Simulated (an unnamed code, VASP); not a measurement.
# Si4PI: VASP beside the unnamed code

```
Si P I
1.0
     3.56498    0.00000    0.00000
     0.00000    3.56498    0.00000
     0.00000    0.00000    9.96573
Si P I
4 1 1
Direct
  0.50000 0.00000 0.81595
  0.00000 0.50000 0.18405
  0.50000 0.00000 0.18405
  0.00000 0.50000 0.81595
  0.00000 0.00000 0.00000
  0.50000 0.50000 0.50000
```

Change from the starting cell: species swapped into the Na4TeSe type (P4/mmm, No. 123).

Alike in both runs: functional PBE; k mesh 4 × 4 × 4; occupations gaussian, width 0.1 eV; no spin polarisation.

The unnamed code relaxed the structure, and its values are those at the end. VASP's run is a single point on that final structure, the one shown.

|  | VASP | unnamed code |
| --- | --- | --- |
| version | VASP 6.6.1 | unnamed code |
| potentials or method | VASP PAW PBE potentials, release 64 (Si, P, I) | scalar-relativistic, plane waves, PAW |
| plane-wave cutoff (eV) | 520 | 420 |
| valence electrons in the cell | 28 | 38 |

|  | VASP | unnamed code | unnamed code less VASP |
| --- | --- | --- | --- |
| gap on the k mesh at the Fermi level (eV) | none | none | - |
| pressure (GPa) | 0.0 | 0.0 | +0.04 |
| rms of the force components (eV/Å) | 0.002 | 0.004 | +0.0015 |

A gap of «none» marks a metal or a gap that the smearing closes. VASP's potentials hold 28 valence electrons a cell and the unnamed code's 38, so a difference there can come from the potentials and not from the codes.

The k mesh is coarse, so the values compare programs but aren't converged. Neither program's run includes spin-orbit coupling.

Cost of the runs:

- unnamed code: 200 s of wall time on 1 thread of an Arm Neoverse N1, started by `dft run input.yaml --threads 1 --pin off --max-ram 2560MiB --backend cpu --events-out ev --progress --plain --runs-dir out`.

Each time is that of a single run on a host shared with other jobs, which can slow it. The unnamed code's time covers its whole relaxation, of 20 steps. The unnamed code was a development build. These times show the scale of the cost.
